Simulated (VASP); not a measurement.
A run of VASP 6.6.1 is set up as follows.

Contents of INCAR:

```
SYSTEM = ZrO2
PREC = Accurate
ENCUT = 520
EDIFF = 1E-6
ISMEAR = 0
SIGMA = 0.03
LREAL = .False.
LASPH = .True.
NELM = 120
ALGO = Normal
ISIF = 2
LWAVE = .False.
LCHARG = .True.
LDIPOL = .True.
IDIPOL = 3
DIPOL = 0.5 0.5 0.500
GGA = PS
LELF = .True.
LVHAR = .True.
LVACPOTAV = .True.
NBANDS = 87
GGA_COMPAT = .False.
NELMDL = -8
```

The input KPOINTS:

```
regular mesh
0
Gamma
  5 5 1
  0 0 0
```

File POSCAR:

```
ZrO2
1.0
    3.5893374066      0.0000000000      0.0000000000
    0.0000000000      3.5893374066      0.0000000000
    0.0000000000      0.0000000000     28.9775073673
O Zr
12 6
Direct
    0.7500000000      0.7500000000      0.2419999416
    0.2500000000      0.2500000000      0.3065453096
    0.7500000000      0.7500000000      0.3315753136
    0.2500000000      0.2500000000      0.3995173855
    0.7500000000      0.7500000000      0.4204074752
    0.2500000000      0.2500000000      0.4900792068
    0.7500000000      0.7500000000      0.5099209893
    0.2500000000      0.2500000000      0.5795926876
    0.7500000000      0.7500000000      0.6004827123
    0.2500000000      0.2500000000      0.6684246191
    0.7500000000      0.7500000000      0.6934545993
    0.2500000000      0.2500000000      0.7579997808
    0.7500000000      0.2500000000      0.2743606891
    0.2500000000      0.7500000000      0.3650931275
    0.7500000000      0.2500000000      0.4551161172
    0.2500000000      0.7500000000      0.5448840435
    0.7500000000      0.2500000000      0.6349069050
    0.2500000000      0.7500000000      0.7256390972
```

Potentials or basis: VASP PAW PBE potentials, release 64 (O, Zr_sv).

Run with:

```console
$ cat potpaw_PBE.64/O/POTCAR potpaw_PBE.64/Zr_sv/POTCAR > POTCAR
$ mpirun -np 1 vasp_std > vasp.out
```

Question: Predict the largest force.

Answer: 0.047 eV/Å.

Question: Predict the band gap on the k mesh.

Answer: 3.69 eV (least direct gap 3.82 eV).

Forces on the atoms (eV/Å):
```
O    0.000  0.000 -0.047
O    0.000  0.000  0.043
O    0.000  0.000 -0.042
O    0.000  0.000  0.028
O    0.000  0.000 -0.023
O    0.000  0.000  0.016
O    0.000  0.000 -0.016
O    0.000  0.000  0.023
O    0.000  0.000 -0.028
O    0.000  0.000  0.042
O    0.000  0.000 -0.043
O    0.000  0.000  0.047
Zr   0.000  0.000 -0.017
Zr   0.000  0.000 -0.011
Zr   0.000  0.000  0.000
Zr   0.000  0.000  0.000
Zr   0.000  0.000  0.011
Zr   0.000  0.000  0.017
```

Caveat: the PAW data sets were made with another functional, which shifts forces and pressure a little.

The PBEsol single point behind this (18 atoms in its input) took 22 min on one MPI rank of virtual AMD Turin. The host was shared with other jobs, which can slow a run.
